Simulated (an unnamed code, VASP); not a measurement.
# One calculation of Zr5N, two programs

INCAR

```
SYSTEM = Zr5N
PREC = Accurate
ENCUT = 600
EDIFF = 1E-6
ISMEAR = 0
SIGMA = 0.1
LREAL = .False.
LASPH = .True.
NELM = 100
ALGO = Fast
ISIF = 3
LWAVE = .False.
LCHARG = .False.
GGA = PE
IBRION = 2
NSW = 100
EDIFFG = -0.01
```

KPOINTS

```
Automatic mesh
0
Gamma
  12 12 8
  0 0 0
```

The input POSCAR:

```
Zr5N
1.0
    5.5747058391      0.0000000000      0.0000000000
   -2.7873529195      4.8278368753      0.0000000000
    0.0000000000      0.0000000000      5.2688219988
Zr N
5 1
Direct
    0.0000000000      0.5000000000      0.5000000000
    0.3333333333      0.6666666667      0.0000000000
    0.6666666667      0.3333333333      0.0000000000
    0.5000000000      0.0000000000      0.5000000000
    0.5000000000      0.5000000000      0.5000000000
    0.0000000000      0.0000000000      0.0000000000
```

Input for the unnamed code:

```yaml
crystal:
  lattice:
    - [5.5747058391, 0.0, 0.0]
    - [-2.7873529195, 4.8278368753, 0.0]
    - [0.0, 0.0, 5.2688219988]
  atoms:
    - { symbol: Zr, position: [0.0, 0.5, 0.5] }
    - { symbol: Zr, position: [0.3333333333, 0.6666666667, 0.0] }
    - { symbol: Zr, position: [0.6666666667, 0.3333333333, 0.0] }
    - { symbol: Zr, position: [0.5, 0.0, 0.5] }
    - { symbol: Zr, position: [0.5, 0.5, 0.5] }
    - { symbol: "N", position: [0.0, 0.0, 0.0] }
basis:
  ecutwfc: 420
kpoints:
  mp_grid: { grid: [12, 12, 8] }
hamiltonian:
  xc: pbe
scf:
  occupations: { method: gaussian, width: 0.1 }
output:
  forces: true
  stress: true
  eigenvalues: true
  write_density: true
  write_potential: true
  elf: true
  volumetric_format: npy
relax:
  adjacent_minimum: "off"
  f_tol: 0.01
  max_steps: 80
  cell: { stress_tol: 0.05 }
```

Change from the starting cell: species swapped into the EuNi5 type (P6/mmm, No. 191).

Alike in both runs: task relaxation of cell and atoms; functional PBE; k mesh 12 × 12 × 8; occupations gaussian, width 0.1 eV; no spin polarisation.

|  | VASP | unnamed code |
| --- | --- | --- |
| version | VASP 6.6.1 | unnamed code |
| potentials or method | VASP PAW PBE potentials, release 64 (Zr_sv, N) | scalar-relativistic, plane waves, PAW |
| plane-wave cutoff (eV) | 600 | 420 |
| valence electrons in the cell | 65 | 65 |

|  | VASP | unnamed code | unnamed code less VASP |
| --- | --- | --- | --- |
| gap on the k mesh at the Fermi level, each at its own relaxed structure (eV) | none | none | - |
| relaxed volume (Å³/atom) | 23.55 | 23.54 | -0.007 |
| relaxed length of the cell vector where the two differ most in proportion (Å) | 5.311 | 5.320 | +0.0089 |

A gap of «none» marks a metal or a gap that the smearing closes.

How long it took:

|  | unnamed code | VASP |
| --- | --- | --- |
| wall time | 144 s | not given |
| run on | 1 thread | 1 core |
| processor | Intel Xeon Platinum 8375C (Ice Lake) | AMD EPYC 9755 |
| launch command | `dft run input.yaml --threads 1 --pin off --max-ram 2560MiB --backend cpu --events-out ev --progress --plain --runs-dir out` | `mpirun -np 1 vasp_std > vasp.out` |

Each run was timed once on a host shared with other jobs, which can slow it. The unnamed code's time covers its whole relaxation, of 5 steps. The unnamed code was a development build.
